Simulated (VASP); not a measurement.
**MnO: single point with r2SCAN+U**

The system is MnO.

```xyz
4
Lattice="3.4594 0.0000 0.0000 -1.7297 2.9959 0.0000 0.0000 0.0000 5.4140" Properties=species:S:1:pos:R:3 pbc="T T T"
Mn    0.0000    1.9973   -0.0060
Mn    1.7297    0.9986    2.7010
O     0.0000    1.9973    2.0981
O     1.7297    0.9986    4.8051
```

* Program: VASP 6.6.1
* Task: single point
* Functional: r2SCAN
* Potentials or basis: VASP PAW PBE potentials, release 64 (Mn_pv, O)
* Cutoff: 520 eV
* k mesh: 8 × 8 × 4
* Occupations: gaussian, width 0.05 eV
* Spin: collinear spin, ferromagnetic start
* Starting moments: [4.54, 4.54, 0.17, 0.17] μB
* Hubbard terms: Mn d U = 1.9 eV
* Dipole correction: no
* Further INCAR settings: ALGO = Normal; EDIFF = 1e-06; NBANDS = 31

The pressure is -1.9 GPa, the largest force is 0.004 eV/Å and the band gap on the k mesh is zero (filled and empty bands touch). The net moment is 10.00 μB per cell. The site moments are Mn +4.58; O +0.13 μB and the valence electrons inside the program's atomic spheres are Mn 11.36; O 5.03.

Forces in eV/Å, atoms in the order of the input:
```
Mn   0.000  0.000  0.004
Mn   0.000  0.000  0.004
O    0.000  0.000 -0.004
O    0.000  0.000 -0.004
```

Stress tensor (GPa, compression positive):
```
-1.81  0.00  0.00
 0.00 -1.81  0.00
 0.00  0.00 -2.10
```

Levels at points of the mesh, in eV from the Fermi level:
Spin up:
```
           k point  band 21  band 22  band 23  band 24  band 25  band 26  band 27  band 28
(0.00, 0.00, 0.00)    -0.77    -0.56    -0.34     0.00     0.00     4.59     6.48    12.15
(0.50, 0.00, 0.00)    -2.29    -2.20    -1.04    -1.01     4.85     5.21     6.75     8.26
(0.00, 0.00, 0.50)    -0.39    -0.39    -0.39    -0.39     2.04     2.04     9.40     9.40
(0.50, 0.00, 0.50)    -1.52    -1.52    -1.28    -1.28     4.73     4.73     7.11     7.11
```
Spin down:
```
           k point  band 10  band 11  band 12  band 13  band 14  band 15  band 16  band 17  band 18  band 19
(0.00, 0.00, 0.00)    -3.93    -3.93    -3.92    -3.92    -3.62     0.95     3.64     3.64     3.92     4.52
(0.50, 0.00, 0.00)    -4.90    -4.34    -3.91    -3.75    -3.74     2.43     3.14     3.36     3.98     4.06
(0.00, 0.00, 0.50)    -4.79    -3.93    -3.93    -3.93    -3.93     3.03     3.03     4.18     4.18     4.18
(0.50, 0.00, 0.50)    -5.43    -3.83    -3.83    -3.82    -3.82     3.05     3.05     4.08     4.08     4.34
```

Eigenvalues of the final occupation matrices:
```tsv
site	spin	trace	eigenvalues
site 1 d	1	4.73	0.94 0.94 0.95 0.95 0.95
site 1 d	2	0.22	0.02 0.02 0.06 0.06 0.06
site 2 d	1	4.73	0.94 0.94 0.95 0.95 0.95
site 2 d	2	0.22	0.02 0.02 0.06 0.06 0.06
```

Run time: 2.9 min on 1 thread of Intel(R) Xeon(R) 6975P-C (Granite Rapids) (shared host), peak memory 0.25 GiB.

Caveat: the PAW data sets were made with another functional, which shifts forces and pressure a little; the run started ferromagnetic, and an antiferromagnetic order may lie lower in energy. The state reached can hang on the start; a lower one may exist.
